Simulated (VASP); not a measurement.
Here is a VASP 6.6.1 calculation.

The input INCAR:

```
  ALGO = Normal
  EDIFF = 1E-6
  ENCUT = 520
  GGA = PE
  ISIF = 2
  ISMEAR = 0
  LASPH = T
  LCHARG = F
  LREAL = F
  LWAVE = F
  NBANDS = 30
  NELM = 100
  PREC = Accurate
  SIGMA = 0.1
```

File KPOINTS:

```
k-points
0
Gamma
  12 12 12
```

File POSCAR:

```
Cr3Co
1.0
    3.5654892124      0.0000000000      0.0000000000
    0.0000000000      3.5654892124      0.0000000000
    0.0000000000      0.0000000000      3.5654892124
Cr Co
3 1
Direct
    0.0000000000      0.5000000000      0.5000000000
    0.5000000000      0.0000000000      0.5000000000
    0.5000000000      0.5000000000      0.0000000000
    0.0000000000      0.0000000000      0.0000000000
```

Potentials or basis: VASP PAW PBE potentials, release 64 (Cr_pv, Co).

Run with:

```bash
$ cat potpaw_PBE.64/Cr_pv/POTCAR potpaw_PBE.64/Co/POTCAR > POTCAR
$ mpirun -np 1 vasp_std > vasp.out
```

(1) Estimate the pressure.

(2) Estimate the band gap on the k mesh.

Results:

(1) -0.6 GPa.

(2) zero (an odd number of electrons rules out a gap without spin polarisation).

Caveat: the run has no spin polarisation.

Timing: the PBE single point behind this (4 atoms in its input) needed 97 s of wall time on one MPI rank of Intel Xeon Platinum 8488C (Sapphire Rapids). The host was shared with other jobs.
